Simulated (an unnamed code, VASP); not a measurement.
One calculation of AlIn2N3, two programs

Contents of INCAR:

```
PREC = Accurate ; ENCUT = 600
EDIFF = 1E-6 ; ISMEAR = 0
SIGMA = 0.1 ; LREAL = F
LASPH = T ; NELM = 60
ALGO = Normal ; ISIF = 3
LWAVE = F ; LCHARG = F
GGA = PE ; IBRION = 2
NSW = 100 ; EDIFFG = -0.01
```

File KPOINTS:

```
regular mesh
0
Gamma
  12 12 8
```

POSCAR

```
AlIn2N3
1.0
    5.0805522868      0.0000000000      0.0000000000
   -2.5402761434      4.3998873456      0.0000000000
    0.0000000000      0.0000000000      5.2640419639
Al In N
1 2 3
Direct
    0.0000000000      0.0000000000      0.5000000000
    0.6666666667      0.3333333333      0.5000000000
    0.3333333333      0.6666666667      0.0000000000
    0.2130718454      0.7869281546      0.5000000000
    0.2130718454      0.4261436909      0.5000000000
    0.5738563091      0.7869281546      0.5000000000
```

Input for the unnamed code:

```yaml
crystal:
  lattice:
    - [5.0805522868, 0.0, 0.0]
    - [-2.5402761434, 4.3998873456, 0.0]
    - [0.0, 0.0, 5.2640419639]
  atoms:
    - { symbol: Al, position: [0.0, 0.0, 0.5] }
    - { symbol: In, position: [0.6666666667, 0.3333333333, 0.5] }
    - { symbol: In, position: [0.3333333333, 0.6666666667, 0.0] }
    - { symbol: "N", position: [0.2130718454, 0.7869281546, 0.5] }
    - { symbol: "N", position: [0.2130718454, 0.4261436909, 0.5] }
    - { symbol: "N", position: [0.5738563091, 0.7869281546, 0.5] }
basis:
  ecutwfc: 420
kpoints:
  mp_grid: { grid: [12, 12, 8] }
hamiltonian:
  xc: pbe
scf:
  occupations: { method: gaussian, width: 0.1 }
output:
  forces: true
  stress: true
  eigenvalues: true
relax:
  adjacent_minimum: "off"
  f_tol: 0.01
  max_steps: 80
  cell: { stress_tol: 0.05 }
```

Alike in both runs: task relaxation of cell and atoms; functional PBE; k mesh 12 × 12 × 8; occupations gaussian, width 0.1 eV; no spin polarisation.

```csv
,VASP,unnamed code
version,VASP 6.6.1,unnamed code
potentials or method,"VASP PAW PBE potentials, release 64 (Al, In_d, N)","scalar-relativistic, plane waves, PAW"
plane-wave cutoff (eV),600,420
valence electrons in the cell,44,44
```

The unnamed code gave:

| Item | Value |
| --- | --- |
| gap on the k mesh at the Fermi level, each at its own relaxed structure (eV) | none |
| relaxed volume (Å³/atom) | 19.55 |
| relaxed length of the cell vector where the two differ most in proportion (Å) | 5.239 |

Question: What did VASP give for the same quantities?

Answer: gap on the k mesh at the Fermi level, each at its own relaxed structure (eV): none; relaxed volume (Å³/atom): 19.53; relaxed length of the cell vector where the two differ most in proportion (Å): 5.235.

A gap of «none» marks a metal or a gap that the smearing closes.

Cost of the runs:

- unnamed code: 6.9 min of wall time on 1 thread of an Intel Xeon at 2.5 GHz (Skylake/Cascade Lake), started by `dft run input.yaml --threads 1 --pin off --max-ram 2560MiB --backend cpu --events-out ev --progress --plain --runs-dir out`.

Each run was timed once on a shared host, so it is rough. The unnamed code's time covers its whole relaxation, of 8 steps. The unnamed code was a development build. These times show the scale of the cost.
